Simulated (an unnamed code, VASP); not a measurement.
## HfN in VASP and in the unnamed code

```
Hf N
1.0
     0.00000    2.12580    2.55096
     2.12580    0.00000    2.55096
     2.12580    2.12580    0.00000
Hf N
1 1
Direct
  0.00000 0.00000 0.00000
  0.50000 0.50000 0.50000
```

Alike in both runs: task single point; functional PBE; k mesh 20 × 20 × 20; occupations gaussian, width 0.1 eV; no spin polarisation.

```csv
,VASP,unnamed code
version,VASP 6.6.1,unnamed code
potentials or method,"VASP PAW PBE potentials, release 64 (Hf_pv, N)","scalar-relativistic, plane waves, PAW"
plane-wave cutoff (eV),520,420
valence electrons in the cell,15,31
```

The unnamed code gave:

| Property | Result |
| --- | --- |
| gap on the k mesh at the Fermi level (eV) | none |
| pressure (GPa) | 25.6 |
| traceless stress, the component that is largest in VASP (GPa) | -42.45 |

Q: Which values does VASP return?

A: gap on the k mesh at the Fermi level (eV): none; pressure (GPa): 23.6; traceless stress, the component that is largest in VASP (GPa): -42.09.

A gap of «none» marks a metal or a gap that the smearing closes. VASP's potentials hold 15 valence electrons a cell and the unnamed code's 31, so a difference there can come from the potentials and not from the codes.

Spin-orbit coupling is off throughout.

Cost of the runs:

- unnamed code: 26 s of wall time on 1 thread of an AMD EPYC (Zen 3), started by `dft run input.yaml --threads 1 --pin off --max-ram 2560MiB --backend cpu --events-out ev --progress --plain --runs-dir out`.

Each run was timed once on a shared host, so it is rough. A run may also have computed things that aren't shown. The unnamed code was a development build. These times show the scale of the cost.
